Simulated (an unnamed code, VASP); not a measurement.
# Two plane-wave programs on MgS

INCAR

```
ALGO     = Normal         # electronic algorithm
EDIFF    = 1E-7           # SCF threshold, eV
EDIFFG   = -0.01          # ionic threshold
ENCUT    = 840            # plane-wave cutoff, eV
GGA      = PE             # functional
GGA_COMPAT= F            
IBRION   = 2              # ionic algorithm
ISIF     = 3              # what is computed and relaxed
ISMEAR   = 0              # smearing method
LASPH    = T              # aspherical terms in the spheres
LCHARG   = F              # write CHGCAR
LREAL    = F              # projectors in reciprocal space
LWAVE    = F              # write WAVECAR
NELM     = 120            # most SCF steps
NELMIN   = 4            
NSW      = 100            # ionic steps
PREC     = Accurate       # precision mode
SIGMA    = 0.02           # smearing width, eV
```

KPOINTS

```
k-points
0
Gamma
  6 6 6
```

POSCAR

```
MgS
1.0
    5.1324592340      0.0000000000      0.0000000000
   -2.5662296170      4.4448400805      0.0000000000
    0.0000000000      0.0000000000      4.4420897421
Mg S
1 1
Direct
    0.0000000000      0.0000000000      0.0000000000
    0.0000000000      0.0000000000      0.5000000000
```

Input for the unnamed code:

```yaml
crystal:
  lattice:
    - [5.132459234, 0.0, 0.0]
    - [-2.566229617, 4.4448400805, 0.0]
    - [0.0, 0.0, 4.4420897421]
  atoms:
    - { symbol: Mg, position: [0.0, 0.0, 0.0] }
    - { symbol: S, position: [0.0, 0.0, 0.5] }
basis:
  ecutwfc: 420
kpoints:
  mp_grid: { grid: [6, 6, 6] }
hamiltonian:
  xc: pbe
scf:
  occupations: { method: gaussian, width: 0.02 }
output:
  forces: true
  stress: true
  eigenvalues: true
  write_density: true
  write_potential: true
  elf: true
  volumetric_format: npy
relax:
  adjacent_minimum: "off"
  f_tol: 0.01
  max_steps: 80
  cell: { stress_tol: 0.05 }
```

Alike in both runs: task relaxation of cell and atoms; functional PBE; k mesh 6 × 6 × 6; occupations gaussian, width 0.02 eV; no spin polarisation.

|  | VASP | unnamed code |
| --- | --- | --- |
| version | VASP 6.6.1 | unnamed code |
| potentials or method | VASP PAW PBE potentials, release 64 (Mg_sv, S) | scalar-relativistic, plane waves, PAW |
| plane-wave cutoff (eV) | 840 | 420 |
| valence electrons in the cell | 16 | 16 |

|  | VASP | unnamed code | unnamed code less VASP |
| --- | --- | --- | --- |
| gap on the k mesh at the Fermi level, each at its own relaxed structure (eV) | 2.08 | 2.44 | +0.357 |
| relaxed volume (Å³/atom) | 61.26 | 82.24 | +20.984 |
| relaxed length of the cell vector where the two differ most in proportion (Å) | 5.638 | 6.529 | +0.8905 |

One of these differences is far larger than is usual between the two programs; its cause wasn't traced. The unnamed code's warnings: xc potential rough in thin density.

Noted on VASP's run: the volume moved by over 15 %.

How long it took:

- unnamed code: 16 s of wall time on 1 thread of an Intel Xeon 6975P-C (Granite Rapids), started by `dft run input.yaml --threads 1 --pin off --max-ram 2560MiB --backend cpu --events-out ev --progress --plain --runs-dir out`.

Each time is that of a single run on a shared host, so it is rough. The unnamed code's time covers its whole relaxation, of 12 steps. The unnamed code was a development build. These times show the scale of the cost.
